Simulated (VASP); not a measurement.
# MoSeS in VASP: single point with PBEsol+D4

Aim: the single point of MoSeS with PBEsol+D4.

Program: VASP 6.6.1. These are calculated values, not measurements. Logs are shortened: lines on timing, memory, paths and dates and some standing lists are left out, and cuts for length are marked.

**1. The cell of the first run**

The cell holds a slab with vacuum, 3 atoms: a = 3.185 Å, b = 3.185 Å, c = 27.563 Å, α = 90.00°, β = 90.00°, γ = 120.00°.

**2. Single point, PBEsol+D4**

The input, INCAR:

```
SYSTEM = MoSeS
  ALGO = Normal
  DIPOL = 0.5 0.5 0.645
  EDIFF = 1E-6
  ENCUT = 400
  GGA = PS
  GGA_COMPAT = .FALSE.
  IDIPOL = 3
  ISIF = 2
  ISMEAR = 0
  IVDW = 13
  LASPH = .TRUE.
  LCHARG = .FALSE.
  LDIPOL = .TRUE.
  LREAL = .FALSE.
  LWAVE = .FALSE.
  NBANDS = 20
  NELM = 120
  NELMDL = -8
  PREC = Accurate
  SIGMA = 0.04
```

The input, KPOINTS:

```
k-points
0
G
  18 18 1
  0 0 0
```

The input, POSCAR:

```
MoSeS
1.0
    3.1854261521      0.0000000000      0.0000000000
   -1.5927130761      2.7586599696      0.0000000000
    0.0000000000      0.0000000000     27.5628605915
S Mo Se
1 1 1
Direct
    0.3333333333      0.6666666667      0.5845187837
    0.6666666667      0.3333333333      0.6444431423
    0.3333333333      0.6666666667      0.7057453982
```

Potentials or basis: VASP PAW PBE potentials, release 64 (S, Mo_sv, Se).

Run with:

```bash
$ cat potpaw_PBE.64/S/POTCAR potpaw_PBE.64/Mo_sv/POTCAR potpaw_PBE.64/Se/POTCAR > POTCAR
$ mpirun -np 1 vasp_std > vasp.out
```

OUTCAR:

```text
SYSTEM = MoSeS
   EDIFF = 1E-6
   ENCUT = 400
   GGA = PS
   ISIF = 2
   ISMEAR = 0
   IVDW = 13
   LASPH = .TRUE.
   LREAL = .FALSE.
   NELM = 120
   NELMDL = -8
   PREC = Accurate

 ion  position               nearest neighbor table
   1  0.333  0.667  0.585-   2 2.47   2 2.47   2 2.47
   2  0.667  0.333  0.644-   1 2.47   1 2.47   1 2.47   3 2.50   3 2.50   3 2.50
   3  0.333  0.667  0.706-   2 2.50   2 2.50   2 2.50

  LATTYP: Found a hexagonal cell.
 ALAT       =     3.1854261521
 C/A-ratio  =     8.6528016270

  Lattice vectors:

 A1 = (   3.1854261521,   0.0000000000,   0.0000000000)
 A2 = (  -1.5927130761,   2.7586599696,   0.0000000000)
 A3 = (   0.0000000000,   0.0000000000,  27.5628605915)

Analysis of symmetry for initial positions (statically):
=====================================================================
 Subroutine PRICEL returns:
 Original cell was already a primitive cell.

 Routine SETGRP: Setting up the symmetry group for a
 hexagonal supercell.

 Subroutine GETGRP returns: Found  6 space group operations
 (whereof  6 operations were pure point group operations)
 out of a pool of 24 trial point group operations.

The static configuration has the point symmetry C_3v.

Analysis of symmetry for dynamics (positions and initial velocities):
=====================================================================
 Subroutine PRICEL returns:
 Original cell was already a primitive cell.

 Routine SETGRP: Setting up the symmetry group for a
 hexagonal supercell.

 Subroutine GETGRP returns: Found  6 space group operations
 (whereof  6 operations were pure point group operations)
 out of a pool of 24 trial point group operations.

The dynamic configuration has the point symmetry C_3v.

 Subroutine INISYM returns: Found  6 space group operations
 (whereof  6 operations are pure point group operations),
 and found     1 'primitive' translations

----------------------------------------------------------------------------------------

                                     Primitive cell

  volume of cell :     242.2088

  direct lattice vectors                    reciprocal lattice vectors
     3.185426152  0.000000000  0.000000000     0.313929739  0.181247419  0.000000000
    -1.592713076  2.758659970  0.000000000     0.000000000  0.362494838  0.000000000
     0.000000000  0.000000000 27.562860592     0.000000000  0.000000000  0.036280704

  length of vectors
     3.185426152  3.185426152 27.562860592     0.362494838  0.362494838  0.036280704

  position of ions in fractional coordinates (direct lattice)
     0.333333333  0.666666667  0.584518784
     0.666666667  0.333333333  0.644443142
     0.333333333  0.666666667  0.705745398

  ion indices of the primitive-cell ions
   primitive index   ion index
                 1           1
                 2           2
                 3           3

----------------------------------------------------------------------------------------

 KPOINTS: k-points

Automatic generation of k-mesh.
 Grid dimensions read from file:
 generate k-points for:   18   18    1

 Generating k-lattice:

  Cartesian coordinates                     Fractional coordinates (reciprocal lattice)
     0.017440541  0.010069301  0.000000000     0.055555556  0.000000000  0.000000000
     0.000000000  0.020138602  0.000000000     0.000000000  0.055555556  0.000000000
     0.000000000  0.000000000  0.036280704     0.000000000  0.000000000  1.000000000

  Length of vectors
     0.020138602  0.020138602  0.036280704

  Shift w.r.t. Gamma in fractional coordinates (k-lattice)
     0.000000000  0.000000000  0.000000000

 Subroutine IBZKPT returns following result:
 ===========================================

 Found     37 irreducible k-points:

 Following reciprocal coordinates:
            Coordinates               Weight
  0.000000  0.000000  0.000000      1.000000
  0.055556 -0.000000  0.000000      6.000000
  0.111111 -0.000000  0.000000      6.000000
  0.166667  0.000000  0.000000      6.000000
  0.222222  0.000000  0.000000      6.000000
  0.277778  0.000000  0.000000      6.000000
[... 16 lines left out ...]
  0.333333  0.111111  0.000000     12.000000
  0.388889  0.111111  0.000000     12.000000
 [... further k-points ...]
   k-points           NKPTS =     37   k-points in BZ     NKDIM =     37   number of bands    NBANDS=     20
   number of dos      NEDOS =    301   number of ions     NIONS =      3
   total plane-waves  NPLWV = 103680
   dimension x,y,z NGX =    24 NGY =   24 NGZ =  180
   dimension x,y,z NGXF=    48 NGYF=   48 NGZF=  360
   ions per type =               1   1   1
   NGX,Y,Z   is equivalent  to a cutoff of  12.53, 12.53, 10.86 a.u.
   NGXF,Y,Z  is equivalent  to a cutoff of  25.05, 25.05, 21.71 a.u.
 SYSTEM =  MoSeS
   PREC   = accura    normal or accurate (medium, high low for compatibility)
   ISTART =      0    job   : 0-new  1-cont  2-samecut
   ICHARG =      2    charge: 1-file 2-atom 10-const
   ISPIN  =      1    spin polarized calculation?
   LNONCOLLINEAR =      F non collinear calculations
   LSORBIT =      F    spin-orbit coupling
   LASPH  =      T    aspherical Exc in radial PAW
   ENCUT  =  400.0 eV  29.40 Ry    5.42 a.u.   5.19  5.19 44.95*2*pi/ulx,y,z
   NELM   =    120;   NELMIN=  2; NELMDL= -8     # of ELM steps
   EDIFF  = 0.1E-05   stopping-criterion for ELM
   LREAL  =      F    real-space projection
   EDIFFG = 0.1E-04   stopping-criterion for IOM
   NSW    =      0    number of steps for IOM
   IBRION =     -1    ionic relax: 0-MD 1-quasi-New 2-CG
   NFREE  =      0    steps in history (QN), initial steepest desc. (CG)
   ISIF   =      2    stress and relaxation
   ISYM   =      2    0-nonsym 1-usesym 2-fastsym
   POTIM  = 0.5000    time-step for ionic-motion
   TEBEG  =    0.0;   TEEND  =   0.0 temperature during run
   PSTRESS=    0.0 pullay stress
   NELECT =      26.0000    total number of electrons
   NUPDOWN=      -1.0000    fix difference up-down
   EMIN   =  10.00;   EMAX   =-10.00  energy-range for DOS
   EFERMI =   0.00;   METHOD = LEGACY
   ISMEAR =     0;   SIGMA  =   0.04  broadening in eV -4-tet -1-fermi 0-gaus
   EFERMI_NEDOS =   21; number of points for ismear=-14 and -15
   IALGO  =     38    algorithm
   IMIX   =      4    mixing-type and parameters
     AMIX     =   0.40;   BMIX     =  1.00
     AMIX_MAG =   1.60;   BMIX_MAG =  1.00
  volume/ion in A,a.u.               =      80.74       544.84
  Fermi-wavevector in a.u.,A,eV,Ry     =   0.778041  1.470285  8.236262  0.605348
  Thomas-Fermi vector in A             =   1.880855
   LORBIT       =      0    0 simple, 1 ext, 2 COOP (PROOUT), +10 PAW based schemes
   GGA     = PS    functional components
   LHFCALC =     F    Hartree Fock is set to
   AEXX    =    0.0000 exact exchange contribution
   IVDW    =    13    specifies the selected vdW correction
   LEPSILON=     F    determine dielectric tensor
   LRPA    =     F    only Hartree local field effects (RPA)
 non-spin polarized calculation
 Gauss-broadening in eV      SIGMA  =   0.04
  energy-cutoff  :      400.00
  volume of cell :      242.21
 maximum number of plane-waves:      4439
 NGX is ok and might be reduce to    24
   NGX = 11   NGY = 11   NGZ = 89

 number of electron      26.0000000 magnetization

 dipolmoment           0.000000      0.000000     -0.030456 electrons x Angstroem

 Free energy of the ion-electron system (eV)
  ---------------------------------------------------
  ext. energy  EPLUGINS =         0.00000000
  ---------------------------------------------------
  free energy    TOTEN  =       -22.36406084 eV

  energy without entropy =      -22.36406084  energy(sigma->0) =      -22.36406084

 E-fermi :  -2.4873     XC(G=0):  -2.9293

 val. band max:       -2.7435832273   @ k =   0.3333   0.3333   0.0000
 cond. band min:      -1.1927454071   @ k =   0.1667   0.1667   0.0000
 fundamental gap:      1.5508378202
 Fermi energy:        -2.4873034023

 k-point     1 :       0.0000    0.0000    0.0000
  band No.  band energies     occupation
      1     -63.4870      2.00000
      2     -37.7006      2.00000
      3     -37.4289      2.00000
      4     -37.4289      2.00000
      5     -17.1467      2.00000
      6     -15.8001      2.00000
[... 12 lines left out ...]
     19       2.7204      0.00000
     20       2.7718      0.00000

 k-point     2 :       0.0556   -0.0000    0.0000
  band No.  band energies     occupation
      1     -63.4859      2.00000
      2     -37.6983      2.00000
      3     -37.4401      2.00000
      4     -37.4315      2.00000
      5     -17.1004      2.00000
      6     -15.7736      2.00000
[... 12 lines left out ...]
     19       2.8024      0.00000
     20       2.8338      0.00000

 k-point     3 :       0.1111   -0.0000    0.0000
  band No.  band energies     occupation
      1     -63.4827      2.00000
      2     -37.6919      2.00000
      3     -37.4722      2.00000
      4     -37.4388      2.00000
      5     -16.9644      2.00000
      6     -15.6955      2.00000
[... 12 lines left out ...]
     19       3.0069      0.00000
     20       3.0193      0.00000

 k-point     4 :       0.1667    0.0000    0.0000
  band No.  band energies     occupation
      1     -63.4778      2.00000
      2     -37.6821      2.00000
      3     -37.5211      2.00000
      4     -37.4501      2.00000
      5     -16.7471      2.00000
      6     -15.5702      2.00000
[... 12 lines left out ...]
     19       3.3099      0.00000
     20       3.3186      0.00000

 k-point     5 :       0.2222    0.0000    0.0000
  band No.  band energies     occupation
      1     -63.4718      2.00000
      2     -37.6701      2.00000
      3     -37.5807      2.00000
      4     -37.4638      2.00000
      5     -16.4632      2.00000
      6     -15.4060      2.00000
[... 12 lines left out ...]
     19       3.6974      0.00000
     20       3.7347      0.00000

 k-point     6 :       0.2778    0.0000    0.0000
  band No.  band energies     occupation
      1     -63.4653      2.00000
      2     -37.6577      2.00000
      3     -37.6429      2.00000
      4     -37.4785      2.00000
      5     -16.1357      2.00000
      6     -15.2152      2.00000
[... 12 lines left out ...]
     19       4.1464      0.00000
     20       4.2619      0.00000

 k-point     7 :       0.3333   -0.0000    0.0000
  band No.  band energies     occupation
      1     -63.4593      2.00000
      2     -37.7021      2.00000
      3     -37.6447      2.00000
      4     -37.4923      2.00000
      5     -15.7981      2.00000
      6     -15.0153      2.00000
[... 12 lines left out ...]
     19       4.5458      0.00000
     20       4.7278      0.00000
[... 277 lines left out ...]
 k-point    20 :       0.1667    0.1111    0.0000
  band No.  band energies     occupation
      1     -63.4694      2.00000
      2     -37.6654      2.00000
      3     -37.5959      2.00000
      4     -37.4773      2.00000
      5     -16.3475      2.00000
      6     -15.3378      2.00000
[... 12 lines left out ...]
     19       3.8846      0.00000
     20       3.9171      0.00000

 k-point    21 :       0.2222    0.1111    0.0000
  band No.  band energies     occupation
      1     -63.4634      2.00000
      2     -37.6549      2.00000
      3     -37.6484      2.00000
      4     -37.4958      2.00000
      5     -16.0320      2.00000
      6     -15.1519      2.00000
[... 12 lines left out ...]
     19       4.3504      0.00000
     20       4.4479      0.00000

 k-point    22 :       0.2778    0.1111    0.0000
  band No.  band energies     occupation
      1     -63.4577      2.00000
      2     -37.7007      2.00000
      3     -37.6415      2.00000
      4     -37.5132      2.00000
      5     -15.7084      2.00000
      6     -14.9569      2.00000
[... 12 lines left out ...]
     19       4.8223      0.00000
     20       4.9134      0.00000

 k-point    23 :       0.3333    0.1111    0.0000
  band No.  band energies     occupation
      1     -63.4531      2.00000
      2     -37.7414      2.00000
      3     -37.6323      2.00000
      4     -37.5275      2.00000
      5     -15.4216      2.00000
      6     -14.7767      2.00000
[... 12 lines left out ...]
     19       4.7630      0.00000
     20       5.2619      0.00000

 k-point    24 :       0.3889    0.1111    0.0000
  band No.  band energies     occupation
      1     -63.4501      2.00000
      2     -37.7678      2.00000
      3     -37.6262      2.00000
      4     -37.5368      2.00000
      5     -15.2225      2.00000
      6     -14.6432      2.00000
[... 12 lines left out ...]
     19       5.2379      0.00000
     20       5.5635      0.00000

 [... further k-points ...]

------------------------ aborting loop because EDIFF is reached ----------------------------------------

 vacuum level on the upper side and lower side of the slab       (xc-potential included)        -0.315         0.298

  DFT-D4 for vdW energy calculation

  Edisp (eV):   -0.53554

  FORCE on cell =-STRESS in cart. coord.  units (eV):
  Direction    XX          YY          ZZ          XY          YZ          ZX
  --------------------------------------------------------------------------------------
  -------------------------------------------------------------------------------------
  Total      -0.97232    -0.97232    -3.04161     0.00000     0.00000    -0.00000
  in kB      -6.43179    -6.43179   -20.11982     0.00000     0.00000    -0.00000
  external pressure =      -10.99 kB  Pullay stress =        0.00 kB

 VOLUME and BASIS-vectors are now :
 -----------------------------------------------------------------------------
  energy-cutoff  :      400.00
  volume of cell :      242.21
      direct lattice vectors                 reciprocal lattice vectors
     3.185426152  0.000000000  0.000000000     0.313929739  0.181247419  0.000000000
    -1.592713076  2.758659970  0.000000000     0.000000000  0.362494838  0.000000000
     0.000000000  0.000000000 27.562860592     0.000000000  0.000000000  0.036280704

 POSITION                                       TOTAL-FORCE (eV/Angst)
 -----------------------------------------------------------------------------------
     -0.00000      1.83911     16.11101        -0.000000      0.000000      1.824326
      1.59271      0.91955     17.76270         0.000000      0.000000     -1.870819
     -0.00000      1.83911     19.45236         0.000000     -0.000000      0.046494
 -----------------------------------------------------------------------------------
    total drift:                               -0.000000      0.000000      0.000088

  FREE ENERGIE OF THE ION-ELECTRON SYSTEM (eV)
  ---------------------------------------------------
  free  energy   TOTEN  =       -22.8995997439 eV

  energy  without entropy=      -22.8995997439  energy(sigma->0) =      -22.89959974

 vacuum level on the upper side and lower side of the slab         2.482         3.110
```

Wall time 6.3 min (1 thread of Intel Xeon (Emerald Rapids), shared host); peak memory 0.36 GiB.

Results:

```yaml
Free_energy: -22.8996 eV
Largest_force: 1.871 eV/Å
Band_gap_on_the_k_mesh: 1.55 eV (least direct gap 1.84 eV)
Dispersion_energy_per_atom: -0.179 eV
```

Forces in eV/Å, atoms in the order of the input:
```
S    0.000  0.000  1.824
Mo   0.000  0.000 -1.871
Se   0.000  0.000  0.046
```

Caveat: the PAW data sets were made with another functional, which shifts forces and pressure a little.
